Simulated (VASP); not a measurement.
# Yb (Fm-3m) in VASP: single point with LDA

Aim: the single point of Yb with LDA.

Everything below comes from runs of VASP 6.6.1. Logs are shortened: lines on timing, memory, paths and dates and some standing lists are left out, and cuts for length are marked.

## (1) The cell of the first run

The structure is cubic, space group Fm-3m (No. 225). Conventional cell: a = 4.911 Å, b = 4.911 Å, c = 4.911 Å, α = 90.00°, β = 90.00°, γ = 90.00°. Yb (site symmetry m-3m) has 12 Yb at 3.47 Å within 4.6 Å.

## (2) Single point, LDA

File INCAR:

```
PREC     = Accurate       # precision mode
ENCUT    = 600            # plane-wave cutoff, eV
EDIFF    = 1E-6           # SCF threshold, eV
ISMEAR   = 1              # smearing method
SIGMA    = 0.1            # smearing width, eV
LREAL    = F              # projectors in reciprocal space
LASPH    = T              # aspherical terms in the spheres
NELM     = 200            # most SCF steps
ALGO     = Normal         # electronic algorithm
ISIF     = 2              # what is computed and relaxed
LWAVE    = F              # write WAVECAR
LCHARG   = T              # write CHGCAR
GGA      = CA             # functional
LELF     = T              # ELF
LVHAR    = T            
NBANDS   = 18             # bands
GGA_COMPAT= F            
LMAXMIX  = 6              # l up to which the mixer works
```

File KPOINTS:

```
regular mesh
0
Gamma
  7 7 7
```

File POSCAR:

```
Yb
1.0
    0.0000000000      2.4552935932      2.4552935932
    2.4552935932      0.0000000000      2.4552935932
    2.4552935932      2.4552935932      0.0000000000
Yb
1
Direct
    0.0000000000      0.0000000000      0.0000000000
```

Potentials or basis: VASP PAW PBE potentials, release 64 (Yb).

Launch:

```bash
cat potpaw_PBE.64/Yb/POTCAR > POTCAR
mpirun -np 1 vasp_std > vasp.out
```

OUTCAR:

```text
PREC = Accurate
   ENCUT = 600
   EDIFF = 1E-6
   ISMEAR = 1
   LREAL = F
   LASPH = T
   NELM = 200
   ISIF = 2
   GGA = CA

 ion  position               nearest neighbor table
   1  0.000  0.000  0.000-

  LATTYP: Found a face centered cubic cell.
 ALAT       =     4.9105871864

  Lattice vectors:

 A1 = (   0.0000000000,   2.4552935932,   2.4552935932)
 A2 = (   2.4552935932,   0.0000000000,   2.4552935932)
 A3 = (   2.4552935932,   2.4552935932,   0.0000000000)

Analysis of symmetry for initial positions (statically):
=====================================================================
 Subroutine PRICEL returns:
 Original cell was already a primitive cell.

 Routine SETGRP: Setting up the symmetry group for a
 face centered cubic supercell.

 Subroutine GETGRP returns: Found 48 space group operations
 (whereof 48 operations were pure point group operations)
 out of a pool of 48 trial point group operations.

The static configuration has the point symmetry O_h .

Analysis of symmetry for dynamics (positions and initial velocities):
=====================================================================
 Subroutine PRICEL returns:
 Original cell was already a primitive cell.

 Routine SETGRP: Setting up the symmetry group for a
 face centered cubic supercell.

 Subroutine GETGRP returns: Found 48 space group operations
 (whereof 48 operations were pure point group operations)
 out of a pool of 48 trial point group operations.

The dynamic configuration has the point symmetry O_h .

 Subroutine INISYM returns: Found 48 space group operations
 (whereof 48 operations are pure point group operations),
 and found     1 'primitive' translations

----------------------------------------------------------------------------------------

                                     Primitive cell

  volume of cell :      29.6033

  direct lattice vectors                    reciprocal lattice vectors
     0.000000000  2.455293593  2.455293593    -0.203641634  0.203641634  0.203641634
     2.455293593  0.000000000  2.455293593     0.203641634 -0.203641634  0.203641634
     2.455293593  2.455293593  0.000000000     0.203641634  0.203641634 -0.203641634

  length of vectors
     3.472309499  3.472309499  3.472309499     0.352717657  0.352717657  0.352717657

  position of ions in fractional coordinates (direct lattice)
     0.000000000  0.000000000  0.000000000

  ion indices of the primitive-cell ions
   primitive index   ion index
                 1           1

----------------------------------------------------------------------------------------

 KPOINTS: regular mesh

Automatic generation of k-mesh.
 Grid dimensions read from file:
 generate k-points for:    7    7    7

 Generating k-lattice:

  Cartesian coordinates                     Fractional coordinates (reciprocal lattice)
    -0.029091662  0.029091662  0.029091662     0.142857143  0.000000000  0.000000000
     0.029091662 -0.029091662  0.029091662     0.000000000  0.142857143  0.000000000
     0.029091662  0.029091662 -0.029091662     0.000000000  0.000000000  0.142857143

  Length of vectors
     0.050388237  0.050388237  0.050388237

  Shift w.r.t. Gamma in fractional coordinates (k-lattice)
     0.000000000  0.000000000  0.000000000

 Subroutine IBZKPT returns following result:
 ===========================================

 Found     20 irreducible k-points:

 Following reciprocal coordinates:
            Coordinates               Weight
  0.000000  0.000000  0.000000      1.000000
  0.142857  0.000000  0.000000      8.000000
  0.285714  0.000000  0.000000      8.000000
  0.428571  0.000000  0.000000      8.000000
  0.142857  0.142857  0.000000      6.000000
  0.285714  0.142857  0.000000     24.000000
[... 12 lines left out ...]
 -0.428571  0.428571  0.142857     24.000000
 -0.285714  0.428571  0.142857     24.000000
   k-points           NKPTS =     20   k-points in BZ     NKDIM =     20   number of bands    NBANDS=     18
   number of dos      NEDOS =    301   number of ions     NIONS =      1
   total plane-waves  NPLWV =  21952
   dimension x,y,z NGX =    28 NGY =   28 NGZ =   28
   dimension x,y,z NGXF=    56 NGYF=   56 NGZF=   56
   ions per type =               1
   NGX,Y,Z   is equivalent  to a cutoff of  13.41, 13.41, 13.41 a.u.
   NGXF,Y,Z  is equivalent  to a cutoff of  26.81, 26.81, 26.81 a.u.
 SYSTEM =  unknown system
   PREC   = accura    normal or accurate (medium, high low for compatibility)
   ISTART =      0    job   : 0-new  1-cont  2-samecut
   ICHARG =      2    charge: 1-file 2-atom 10-const
   ISPIN  =      1    spin polarized calculation?
   LNONCOLLINEAR =      F non collinear calculations
   LSORBIT =      F    spin-orbit coupling
   LASPH  =      T    aspherical Exc in radial PAW
   ENCUT  =  600.0 eV  44.10 Ry    6.64 a.u.   6.94  6.94  6.94*2*pi/ulx,y,z
   NELM   =    200;   NELMIN=  2; NELMDL= -5     # of ELM steps
   EDIFF  = 0.1E-05   stopping-criterion for ELM
   LREAL  =      F    real-space projection
   EDIFFG = 0.1E-04   stopping-criterion for IOM
   NSW    =      0    number of steps for IOM
   IBRION =     -1    ionic relax: 0-MD 1-quasi-New 2-CG
   NFREE  =      0    steps in history (QN), initial steepest desc. (CG)
   ISIF   =      2    stress and relaxation
   ISYM   =      2    0-nonsym 1-usesym 2-fastsym
   POTIM  = 0.5000    time-step for ionic-motion
   TEBEG  =    0.0;   TEEND  =   0.0 temperature during run
   PSTRESS=    0.0 pullay stress
   NELECT =      24.0000    total number of electrons
   NUPDOWN=      -1.0000    fix difference up-down
   EMIN   =  10.00;   EMAX   =-10.00  energy-range for DOS
   EFERMI =   0.00;   METHOD = LEGACY
   ISMEAR =     1;   SIGMA  =   0.10  broadening in eV -4-tet -1-fermi 0-gaus
   EFERMI_NEDOS =   21; number of points for ismear=-14 and -15
   IALGO  =     38    algorithm
   IMIX   =      4    mixing-type and parameters
     AMIX     =   0.40;   BMIX     =  1.00
     AMIX_MAG =   1.60;   BMIX_MAG =  1.00
  volume/ion in A,a.u.               =      29.60       199.77
  Fermi-wavevector in a.u.,A,eV,Ry     =   1.526506  2.884678 31.704571  2.330220
  Thomas-Fermi vector in A             =   2.634530
   LORBIT       =      0    0 simple, 1 ext, 2 COOP (PROOUT), +10 PAW based schemes
   GGA     = CA    functional components
   LHFCALC =     F    Hartree Fock is set to
   AEXX    =    0.0000 exact exchange contribution
   IVDW    =     0    specifies the selected vdW correction
   LEPSILON=     F    determine dielectric tensor
   LRPA    =     F    only Hartree local field effects (RPA)
 non-spin polarized calculation
 Methfessel and Paxton  Order N= 1 SIGMA  =   0.10
  energy-cutoff  :      600.00
  volume of cell :       29.60
 maximum number of plane-waves:       998
   NGX = 13   NGY = 13   NGZ = 13

 number of electron      24.0000001 magnetization

 Free energy of the ion-electron system (eV)
  ---------------------------------------------------
  ext. energy  EPLUGINS =         0.00000000
  ---------------------------------------------------
  free energy    TOTEN  =        -4.18150075 eV

  energy without entropy =       -4.18041942  energy(sigma->0) =       -4.18114031

 E-fermi :   1.8644     XC(G=0): -10.6744

 val. band max:        1.8427412411   @ k =  -0.4286   0.4286   0.0000
 cond. band min:       1.8715530265   @ k =  -0.2857   0.4286   0.1429
 fundamental gap:      0.0288117855
 Fermi energy:         1.8643687448

 k-point     1 :       0.0000    0.0000    0.0000
  band No.  band energies     occupation
      1     -49.3746      2.00000
      2     -21.5849      2.00000
      3     -21.5849      2.00000
      4     -21.5849      2.00000
      5      -3.6144      2.00000
      6       1.3051      2.00000
[... 10 lines left out ...]
     17       7.4301      0.00000
     18      12.4533      0.00000

 k-point     2 :       0.1429    0.0000    0.0000
  band No.  band energies     occupation
      1     -49.3667      2.00000
      2     -21.7155      2.00000
      3     -21.6012      2.00000
      4     -21.6012      2.00000
      5      -3.0416      2.00000
      6       1.3091      2.00000
[... 10 lines left out ...]
     17       7.1675      0.00000
     18      13.3782      0.00000

 k-point     3 :       0.2857    0.0000    0.0000
  band No.  band energies     occupation
      1     -49.3488      2.00000
      2     -21.9964      2.00000
      3     -21.6378      2.00000
      4     -21.6378      2.00000
      5      -1.6190      2.00000
      6       1.3378      2.00000
[... 10 lines left out ...]
     17       7.6538      0.00000
     18      11.8792      0.00000

 k-point     4 :       0.4286    0.0000    0.0000
  band No.  band energies     occupation
      1     -49.3344      2.00000
      2     -22.2104      2.00000
      3     -21.6668      2.00000
      4     -21.6668      2.00000
      5      -0.3387      2.00000
      6       1.3522      2.00000
[... 10 lines left out ...]
     17       9.0577      0.00000
     18      11.0695      0.00000

 k-point     5 :       0.1429    0.1429    0.0000
  band No.  band energies     occupation
      1     -49.3641      2.00000
      2     -21.7122      2.00000
      3     -21.6296      2.00000
      4     -21.6296      2.00000
      5      -2.8511      2.00000
      6       1.3094      2.00000
[... 10 lines left out ...]
     17       7.7437      0.00000
     18      14.1410      0.00000

 k-point     6 :       0.2857    0.1429    0.0000
  band No.  band energies     occupation
      1     -49.3495      2.00000
      2     -21.9192      2.00000
      3     -21.6735      2.00000
      4     -21.6670      2.00000
      5      -1.6912      2.00000
      6       1.3274      2.00000
[... 10 lines left out ...]
     17       8.2147      0.00000
     18      13.4186      0.00000

 k-point     7 :       0.4286    0.1429    0.0000
  band No.  band energies     occupation
      1     -49.3339      2.00000
      2     -22.1345      2.00000
      3     -21.7225      2.00000
      4     -21.6998      2.00000
      5      -0.2065      2.00000
      6       1.3617      2.00000
[... 10 lines left out ...]
     17       9.3053      0.00000
     18      11.4303      0.00000

 k-point     8 :      -0.4286    0.1429    0.0000
  band No.  band energies     occupation
      1     -49.3291      2.00000
      2     -22.1956      2.00000
      3     -21.7623      2.00000
      4     -21.6892      2.00000
      5       0.3422      2.00000
      6       1.3431      2.00000
[... 10 lines left out ...]
     17       9.5926      0.00000
     18      10.6716      0.00000
[... 145 lines left out ...]
     17       9.2749      0.00000
     18      12.0687      0.00000

 k-point    16 :      -0.4286    0.4286    0.0000
  band No.  band energies     occupation
      1     -49.3185      2.00000
      2     -22.1623      2.00000
      3     -21.8753      2.00000
      4     -21.8019      2.00000
      5       0.6232      2.00000
      6       1.4374      2.00000
[... 10 lines left out ...]
     17       9.6317      0.00000
     18      10.6417      0.00000

 k-point    17 :       0.4286    0.2857    0.1429
  band No.  band energies     occupation
      1     -49.3361      2.00000
      2     -22.0327      2.00000
      3     -21.7917      2.00000
      4     -21.6930      2.00000
      5      -0.4345      2.00000
      6       1.3604      2.00000
[... 10 lines left out ...]
     17       9.4414      0.00000
     18      12.6403      0.00000

 k-point    18 :      -0.4286    0.2857    0.1429
  band No.  band energies     occupation
      1     -49.3253      2.00000
      2     -22.1146      2.00000
      3     -21.8724      2.00000
      4     -21.7343      2.00000
      5       0.8976      2.00000
      6       1.3501      2.00000
[... 10 lines left out ...]
     17       9.7850      0.00000
     18      11.0063      0.00000

 k-point    19 :      -0.4286    0.4286    0.1429
  band No.  band energies     occupation
      1     -49.3206      2.00000
      2     -22.1203      2.00000
      3     -21.8798      2.00000
      4     -21.8050      2.00000
      5       0.8264      2.00000
      6       1.4278      2.00000
[... 10 lines left out ...]
     17      10.0818      0.00000
     18      11.0408      0.00000

 k-point    20 :      -0.2857    0.4286    0.1429
  band No.  band energies     occupation
      1     -49.3194      2.00000
      2     -22.0385      2.00000
      3     -21.9994      2.00000
      4     -21.7945      2.00000
      5       1.2588      2.00000
      6       1.4002      2.00000
[... 10 lines left out ...]
     17       9.3522      0.00000
     18      11.8224      0.00000

------------------------ aborting loop because EDIFF is reached ----------------------------------------

  FORCE on cell =-STRESS in cart. coord.  units (eV):
  Direction    XX          YY          ZZ          XY          YZ          ZX
  --------------------------------------------------------------------------------------
  -------------------------------------------------------------------------------------
  Total       -0.0517102     -0.0517102     -0.0517102      0.0000000      0.0000000     -0.0000000
  in kB       -2.7986373     -2.7986373     -2.7986373      0.0000000      0.0000000     -0.0000000
  external PRESSURE =      -2.7986373 kB  Pullay stress =       0.0000000 kB

 VOLUME and BASIS-vectors are now :
 -----------------------------------------------------------------------------
  energy-cutoff  :      600.00
  volume of cell :       29.60
      direct lattice vectors                 reciprocal lattice vectors
     0.000000000  2.455293593  2.455293593    -0.203641634  0.203641634  0.203641634
     2.455293593  0.000000000  2.455293593     0.203641634 -0.203641634  0.203641634
     2.455293593  2.455293593  0.000000000     0.203641634  0.203641634 -0.203641634

 POSITION                                       TOTAL-FORCE (eV/Angst)
 -----------------------------------------------------------------------------------
      0.00000      0.00000      0.00000         0.000000     -0.000000      0.000000
 -----------------------------------------------------------------------------------
    total drift:                               -0.000000     -0.000000     -0.000000

  FREE ENERGIE OF THE ION-ELECTRON SYSTEM (eV)
  ---------------------------------------------------
  free  energy   TOTEN  =        -4.1815007516 eV

  energy  without entropy=       -4.1804194153  energy(sigma->0) =       -4.18114031
```

Run time: 23 s. Hardware: 1 thread of Intel Xeon 8481C, shared host; peak memory 0.16 GiB.

What came out:

* Free energy: -4.1815 eV
* Pressure: -0.3 GPa
* Band gap on the k mesh: zero (bands 12 and 13 overlap by 0.05 eV)

Caveat: the PAW data sets were made with another functional, which shifts forces and pressure a little; spin-orbit coupling is left out, which moves the levels of the heavy elements.

The gap in the log of VASP goes by the Fermi energy; the results here count the filled bands.